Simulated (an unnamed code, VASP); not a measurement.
**BiAu in VASP and in the unnamed code**

Contents of POSCAR:

```
BiAu
1.0
    0.0000000000      3.1860790586      3.1860790586
    3.1860790586      0.0000000000      3.1860790586
    3.1860790586      3.1860790586      0.0000000000
Au Bi
1 1
Direct
    0.0000000000      0.0000000000      0.0000000000
    0.2688319244      0.2688319244      0.2311680756
```

INCAR.step1

```
SYSTEM = BiAu
PREC     = Accurate       ! precision mode
ENCUT    = 520            ! plane-wave cutoff, eV
ISMEAR   = 0              ! smearing method
SIGMA    = 0.05           ! smearing width, eV
LREAL    = .False.        ! projectors in reciprocal space
LASPH    = .True.         ! aspherical terms in the spheres
NELM     = 80             ! most SCF steps
NBANDS   = 20             ! bands
GGA      = PE             ! functional
ALGO     = Normal         ! electronic algorithm
EDIFF    = 1E-4           ! SCF threshold, eV
LWAVE    = .True.         ! write WAVECAR
LCHARG   = .False.        ! write CHGCAR
```

The input INCAR.step2:

```
SYSTEM = BiAu
PREC     = Accurate       ! precision mode
ENCUT    = 520            ! plane-wave cutoff, eV
EDIFF    = 1E-7           ! SCF threshold, eV
ISMEAR   = 0              ! smearing method
SIGMA    = 0.05           ! smearing width, eV
LREAL    = .False.        ! projectors in reciprocal space
LASPH    = .True.         ! aspherical terms in the spheres
NELM     = 80             ! most SCF steps
ALGO     = Normal         ! electronic algorithm
ISIF     = 2              ! what is computed and relaxed
LWAVE    = .False.        ! write WAVECAR
LCHARG   = .False.        ! write CHGCAR
METAGGA  = R2SCAN         ! meta-GGA
LMIXTAU  = .True.       
NBANDS   = 20             ! bands
ISTART   = 1
```

File KPOINTS:

```
regular mesh
0
Gamma
  10 10 10
  0 0 0
```

Input for the unnamed code:

```yaml
crystal:
  lattice:
    - [0.0, 3.1860790586, 3.1860790586]
    - [3.1860790586, 0.0, 3.1860790586]
    - [3.1860790586, 3.1860790586, 0.0]
  atoms:
    - { symbol: Au, position: [0.0, 0.0, 0.0] }
    - { symbol: Bi, position: [0.2688319244, 0.2688319244, 0.2311680756] }
basis:
  ecutwfc: 500
  ecutrho_ratio: 4
kpoints:
  mp_grid: { grid: [10, 10, 10] }
hamiltonian:
  xc: r2scan
scf:
  occupations: { method: gaussian, width: 0.05 }
output:
  forces: true
  stress: true
  eigenvalues: true
  write_density: true
  write_potential: true
  elf: true
  volumetric_format: npy
```

Alike in both runs: task single point; functional r2SCAN; k mesh 10 × 10 × 10; occupations gaussian, width 0.05 eV; no spin polarisation.

```csv
,VASP,unnamed code
version,VASP 6.6.1,unnamed code
potentials or method,"VASP PAW PBE potentials, release 64 (Au, Bi_d), cutoff 520 eV","scalar-relativistic, plane waves, PAW"
valence electrons in the cell,26,34
```

The unnamed code gave:

```
gap on the k mesh at the Fermi level (eV)                     : none
pressure (GPa)                                                : 0.4
traceless stress, the component that is largest in VASP (GPa) : -2.71
rms of the force components (eV/Å)                            : 0.381
```

What did VASP give for the same quantities?

gap on the k mesh at the Fermi level (eV): none; pressure (GPa): 0.4; traceless stress, the component that is largest in VASP (GPa): -2.75; rms of the force components (eV/Å): 0.385.

VASP's potentials were made for PBE, not for r2SCAN. Atom by atom the forces differ by 0.004 eV/Å (rms over components). A gap of «none» marks a metal or a gap that the smearing closes. VASP's potentials hold 26 valence electrons a cell and the unnamed code's 34, so a difference there can come from the potentials and not from the codes.

Neither program's run includes spin-orbit coupling.

Cost of the runs:

|  | VASP | unnamed code |
| --- | --- | --- |
| wall time | not given | 40 s |
| run on | 1 core | 2 threads |
| processor | Intel Xeon 6975P-C (Granite Rapids) | Arm Neoverse V1 |
| launch command | `mpirun -np 1 vasp_std > vasp.out` | `dft run input.yaml --threads 2 --pin off --max-ram 2662MiB --backend cpu --events-out ev --progress --plain --runs-dir out` |

Each run was timed once on a host shared with other jobs, which can slow it. A run may also have computed things that aren't shown. The unnamed code was a development build.
